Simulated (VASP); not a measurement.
# Mo in VASP: a series of runs, part 2 of 2

VASP 6.6.1. The steps go on from the part before.

## (3) Single point, PBE

The input, INCAR:

```
ALGO = Normal
EDIFF = 1E-7
ENCUT = 520
GGA = PE
ISIF = 2
ISMEAR = -1
LASPH = T
LCHARG = F
LREAL = F
LWAVE = F
NBANDS = 43
NELM = 100
PREC = Accurate
SIGMA = 0.1
```

The input, KPOINTS:

```
k-points
0
Gamma
  13 13 1
```

The input, POSCAR:

```
Mo
1.0
    2.7373676766      0.0000000000      0.0000000000
   -0.9124558922      2.5808149956      0.0000000000
    0.0000000000      0.0000000000     24.9402000000
Mo
5
Direct
    0.0000000000      0.0000000000      0.3245207406
    0.5000000000      0.5000000000      0.4098676226
    0.0000000000      0.0000000000      0.4999999999
    0.5000000000      0.5000000000      0.5901323776
    0.0000000000      0.0000000000      0.6754792593
```

Potentials or basis: VASP PAW PBE potentials, release 64 (Mo_sv).

Started as:

```sh
$ cat potpaw_PBE.64/Mo_sv/POTCAR > POTCAR
$ mpirun -np 1 vasp_std > vasp.out
```

OUTCAR:

```text
EDIFF = 1E-7
   ENCUT = 520
   GGA = PE
   ISIF = 2
   ISMEAR = -1
   LASPH = T
   LREAL = F
   NELM = 100
   PREC = Accurate

 ion  position               nearest neighbor table
   1  0.000  0.000  0.325-   2 2.65   2 2.65   2 3.09   2 3.09
   2  0.500  0.500  0.410-   1 2.65   1 2.65   3 2.75   3 2.75   1 3.09   1 3.09   3 3.17   3 3.17

   3  0.000  0.000  0.500-   2 2.75   2 2.75   4 2.75   4 2.75   2 3.17   2 3.17   4 3.17   4 3.17

   4  0.500  0.500  0.590-   5 2.65   5 2.65   3 2.75   3 2.75   5 3.09   5 3.09   3 3.17   3 3.17

   5  0.000  0.000  0.675-   4 2.65   4 2.65   4 3.09   4 3.09

  LATTYP: Found a base centered orthorhombic cell.
 ALAT       =     3.1608399299
 B/A-ratio  =     1.4142135624
 C/A-ratio  =     7.8903710891

  Lattice vectors:

 A1 = (   2.7373676766,   0.0000000000,   0.0000000000)
 A2 = (  -0.9124558922,   2.5808149956,   0.0000000000)
 A3 = (   0.0000000000,   0.0000000000,  24.9402000000)

Analysis of symmetry for initial positions (statically):
=====================================================================
 Subroutine PRICEL returns:
 Original cell was already a primitive cell.

 Routine SETGRP: Setting up the symmetry group for a
 base centered orthorhombic supercell.

 Subroutine GETGRP returns: Found  8 space group operations
 (whereof  8 operations were pure point group operations)
 out of a pool of  8 trial point group operations.

The static configuration has the point symmetry D_2h.

Analysis of symmetry for dynamics (positions and initial velocities):
=====================================================================
 Subroutine PRICEL returns:
 Original cell was already a primitive cell.

 Routine SETGRP: Setting up the symmetry group for a
 base centered orthorhombic supercell.

 Subroutine GETGRP returns: Found  8 space group operations
 (whereof  8 operations were pure point group operations)
[... 126 lines left out ...]
   IMIX   =      4    mixing-type and parameters
     AMIX     =   0.40;   BMIX     =  1.00
     AMIX_MAG =   1.60;   BMIX_MAG =  1.00
  volume/ion in A,a.u.               =      35.24       237.80
  Fermi-wavevector in a.u.,A,eV,Ry     =   1.203495  2.274275 19.706673  1.448400
  Thomas-Fermi vector in A             =   2.339247
   LORBIT       =      0    0 simple, 1 ext, 2 COOP (PROOUT), +10 PAW based schemes
   GGA     = PE    functional components
   LHFCALC =     F    Hartree Fock is set to
   AEXX    =    0.0000 exact exchange contribution
   IVDW    =     0    specifies the selected vdW correction
   LEPSILON=     F    determine dielectric tensor
   LRPA    =     F    only Hartree local field effects (RPA)
 non-spin polarized calculation
  energy-cutoff  :      520.00
  volume of cell :      176.19
 maximum number of plane-waves:      4788
   NGX = 11   NGY = 11   NGZ = 93

 number of electron      69.9999993 magnetization

 Free energy of the ion-electron system (eV)
  ---------------------------------------------------
  ext. energy  EPLUGINS =         0.00000000
  ---------------------------------------------------
  free energy    TOTEN  =       -52.28730050 eV

  energy without entropy =      -52.14522214  energy(sigma->0) =      -52.21626132

 E-fermi :   3.1615     XC(G=0):  -6.7722

 val. band max:        3.1582609061   @ k =  -0.2308   0.2308   0.0000
 cond. band min:       3.1773609993   @ k =  -0.2308   0.1538   0.0000
 fundamental gap:      0.0191000932
 Fermi energy:         3.1615489133

 k-point     1 :       0.0000    0.0000    0.0000
  band No.  band energies     occupation
      1     -58.1373      2.00000
      2     -58.0861      2.00000
      3     -57.9610      2.00000
      4     -57.7964      2.00000
      5     -57.7919      2.00000
      6     -32.7254      2.00000
[... 1093 lines left out ...]
     42       5.4016      0.00000
     43       5.8737      0.00000

 [... further k-points ...]

------------------------ aborting loop because EDIFF is reached ----------------------------------------

  FORCE on cell =-STRESS in cart. coord.  units (eV):
  Direction    XX          YY          ZZ          XY          YZ          ZX
  --------------------------------------------------------------------------------------
  -------------------------------------------------------------------------------------
  Total       -2.1100830     -2.1590778      0.2066374     -0.0692891      0.0000000      0.0000000
  in kB      -19.1875793    -19.6331028      1.8790123     -0.6300653      0.0000000      0.0000000
  external PRESSURE =     -12.3138899 kB  Pullay stress =       0.0000000 kB

 VOLUME and BASIS-vectors are now :
 -----------------------------------------------------------------------------
  energy-cutoff  :      520.00
  volume of cell :      176.19
      direct lattice vectors                 reciprocal lattice vectors
     2.737367677  0.000000000  0.000000000     0.365314462  0.129158167  0.000000000
    -0.912455892  2.580814996  0.000000000     0.000000000  0.387474500  0.000000000
     0.000000000  0.000000000 24.940200000     0.000000000  0.000000000  0.040095909

 POSITION                                       TOTAL-FORCE (eV/Angst)
 -----------------------------------------------------------------------------------
      0.00000      0.00000      8.09361         0.000000     -0.000000     -0.029998
      0.91246      1.29041     10.22218        -0.000000      0.000000      0.006567
      0.00000      0.00000     12.47010        -0.000000      0.000000      0.000000
      0.91246      1.29041     14.71802        -0.000000     -0.000000     -0.006567
      0.00000      0.00000     16.84659         0.000000      0.000000      0.029998
 -----------------------------------------------------------------------------------
    total drift:                               -0.000000      0.000000     -0.000000

  FREE ENERGIE OF THE ION-ELECTRON SYSTEM (eV)
  ---------------------------------------------------
  free  energy   TOTEN  =       -52.2873005036 eV

  energy  without entropy=      -52.1452221385  energy(sigma->0) =      -52.21626132
```

OSZICAR:

```text
N       E                     dE             d eps       ncg     rms          rms(c)
DAV:   1     0.817208106881E+03    0.81721E+03   -0.45335E+04  5166   0.153E+03
DAV:   2    -0.274059413566E+02   -0.84461E+03   -0.82862E+03  4805   0.478E+02
DAV:   3    -0.553369804974E+02   -0.27931E+02   -0.26978E+02  5614   0.779E+01
[... 20 lines left out ...]
DAV:  24    -0.522872958791E+02   -0.81010E-05   -0.42184E-07  3235   0.279E-03    0.619E-04
DAV:  25    -0.522872993906E+02   -0.35115E-05   -0.25448E-07  2982   0.915E-04    0.879E-04
DAV:  26    -0.522873002002E+02   -0.80956E-06   -0.98158E-08  2751   0.993E-04    0.246E-04
DAV:  27    -0.522873004348E+02   -0.23468E-06   -0.56722E-08  2522   0.343E-04    0.247E-04
DAV:  28    -0.522873005036E+02   -0.68763E-07   -0.43794E-08  2469   0.309E-04
   1 F= -.52287301E+02 E0= -.52216261E+02  d E =-.142078E+00
```

It took 8 min on 1 thread of Intel Xeon Platinum 8124M at 3.00GHz (Skylake/Cascade Lake), shared host; peak memory 0.41 GiB.

Results:

```
Free energy            : -52.2873 eV
Largest force          : 0.030 eV/Å
Band gap on the k mesh : zero (bands 35 and 36 overlap by 2.21 eV)
```

Forces in eV/Å, atoms in the order of the input:
```
Mo   0.000  0.000 -0.030
Mo   0.000  0.000  0.007
Mo   0.000  0.000  0.000
Mo   0.000  0.000 -0.007
Mo   0.000  0.000  0.030
```

Levels at points of the mesh, in eV from the Fermi level:
| k point | band 31 | band 32 | band 33 | band 34 | band 35 | band 36 | band 37 | band 38 | band 39 | band 40 |
| --- | --- | --- | --- | --- | --- | --- | --- | --- | --- | --- |
| (0.00, 0.00, 0.00) | -1.42 | -1.28 | -1.25 | -1.17 | -0.89 | -0.39 | 0.51 | 1.09 | 1.25 | 1.25 |

Caveat: there is no dipole correction, which matters where the two faces differ.
